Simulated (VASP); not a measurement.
# Li8OF6 (a cell with a defect): single point with PBEsol+D4

System: Li8OF6 (a cell with a defect).

```xyz
15
Lattice="8.0152 0.0000 0.0000 0.0000 4.0076 0.0000 0.0000 0.0000 4.0076" Properties=species:S:1:pos:R:3 pbc="T T T"
F     6.0256    0.0176    4.0043
F     8.0128    1.9870    3.9714
F     8.0066    4.0051    1.9932
F     4.0281    0.0101    2.0045
F     2.0137    1.9964    2.0165
F     6.0113    1.9950    2.0187
O     4.0670    2.0092    4.0051
Li    7.9901    4.0033    0.0292
Li    4.0172    0.0096    3.9853
Li    1.9756    1.9912    3.9948
Li    5.9936    2.0028    0.0037
Li    1.9723    3.9932    1.9985
Li    6.0099    3.9855    1.9902
Li    0.0194    2.0200    1.9998
Li    4.0038    2.0399    2.0077
```

```json
{
 "Program": "VASP 6.6.1",
 "Task": "single point",
 "Functional": "PBEsol",
 "Dispersion": "D4",
 "Potentials or basis": "VASP PAW PBE potentials, release 64 (F, O, Li_sv)",
 "Cutoff": "650 eV",
 "k mesh": "1 × 1 × 1, shifted",
 "Occupations": "fermi-dirac, width 0.05 eV",
 "Spin": "collinear spin",
 "Starting moments": "[0.0, 0.0, 0.0, 0.0, 0.0, 0.0, 0.429, 0.429, 0.429, 0.429, 0.429, 0.429, 0.0, 0.0, 0.429] μB",
 "Dipole correction": "no",
 "Charge": "-1",
 "Further INCAR settings": "ALGO = Normal; EDIFF = 1e-06; NBANDS = 53; ISYM = 0; NELECT = 73.0"
}
```

* Largest force: 1.340 eV/Å
* Net moment: 1.00 μB per cell
* Site moments: F +0.00, +0.02, +0.01 (each value once); O +0.04; Li +0.03, +0.01, +0.00, +0.04, -0.00 (each value once) μB
* Valence electrons inside the program's atomic spheres: F 6.14, 6.13 (each value once); O 5.01; Li 2.10, 2.11, 2.09, 2.08 (each value once)
* Dispersion energy per atom: -0.035 eV

Forces in eV/Å, atoms in the order of the input:
```
F    1.159 -0.139  0.040
F   -0.196  0.088  0.196
F   -0.185 -0.032 -0.005
F   -0.204 -0.034 -0.030
F   -1.101  0.017 -0.093
F    1.301  0.079 -0.135
O   -0.897  0.071  0.037
Li  -0.249  0.024 -0.136
Li   0.189  0.010  0.071
Li   1.340  0.017  0.033
Li  -1.197 -0.019 -0.030
Li   0.771  0.042  0.011
Li  -0.763  0.091  0.054
Li  -0.053 -0.088  0.015
Li   0.085 -0.128 -0.030
```

Levels at points of the mesh, in eV from the Fermi level:
Spin up:
| k point | band 34 | band 35 | band 36 | band 37 | band 38 | band 39 | band 40 | band 41 |
| --- | --- | --- | --- | --- | --- | --- | --- | --- |
| (0.25, 0.25, 0.25) | -2.92 | -2.74 | -2.33 | -0.88 | 2.70 | 3.88 | 4.34 | 4.65 |
Spin down:
```csv
k point,band 33,band 34,band 35,band 36,band 37,band 38,band 39,band 40
"(0.25, 0.25, 0.25)",-6.56,-2.74,-2.67,-2.28,0.88,3.20,4.32,4.96
```

Run time: 3 min on 1 thread of Intel Xeon 8481C, with other jobs on the host, peak memory 0.37 GiB.

Caveat: the k points lie up to 0.78 Å⁻¹ apart; the cell carries a net charge on a neutralising background, which shifts energy and pressure; the cell is charged against a uniform background, so pressure and absolute levels hang on convention; the PAW data sets were made with another functional, which shifts forces and pressure a little.
